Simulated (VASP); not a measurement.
A run of VASP 6.6.1 is set up as follows.

Contents of INCAR:

```
SYSTEM = WS2
PREC     = Accurate       ! precision mode
ENCUT    = 400            ! plane-wave cutoff, eV
EDIFF    = 1E-6           ! SCF threshold, eV
ISMEAR   = 0              ! smearing method
SIGMA    = 0.05           ! smearing width, eV
LREAL    = .FALSE.        ! projectors in reciprocal space
LASPH    = .TRUE.         ! aspherical terms in the spheres
NELM     = 120            ! most SCF steps
ALGO     = Normal         ! electronic algorithm
ISIF     = 2              ! what is computed and relaxed
LWAVE    = .FALSE.        ! write WAVECAR
LCHARG   = .FALSE.        ! write CHGCAR
LDIPOL   = .TRUE.       
IDIPOL   = 3            
DIPOL    = 0.5 0.5 0.399
GGA      = PE             ! functional
IVDW     = 12             ! dispersion correction
NBANDS   = 35             ! bands
GGA_COMPAT= .FALSE.      
NELMDL   = -8
```

KPOINTS

```
regular mesh
0
G
  9 9 1
  0 0 0
```

The input POSCAR:

```
WS2
1.0
    3.1595943651      0.0000000000      0.0000000000
   -1.5797971825      2.7362889858      0.0000000000
    0.0000000000      0.0000000000     23.8037626951
W S
2 4
Direct
    0.0000000000      0.0000000000      0.2552512706
    1.3333333333      1.6666666667      0.5426798354
    0.3333333333      0.6666666667      0.3214567985
    0.3333333333      0.6666666667      0.1890457428
    1.0000000000      1.0000000000      0.6088853632
    1.0000000000      1.0000000000      0.4764743076
```

Potentials or basis: VASP PAW PBE potentials, release 64 (W_sv, S).

The run is started by

```sh
$ cat potpaw_PBE.64/W_sv/POTCAR potpaw_PBE.64/S/POTCAR > POTCAR
$ mpirun -np 1 vasp_std > vasp.out
```

(1) Predict the dispersion energy per atom.

(2) Estimate the largest force.

## Answers

(1) -0.346 eV.

(2) 0.083 eV/Å.

Caveat: the cell differs from its parent crystal (layers slid over each other).

The PBE+D3(BJ) single point behind this (6 atoms in its input) took 3.1 min of wall time on one MPI rank of Intel Xeon 8259CL. The host was shared, so the time is rough.
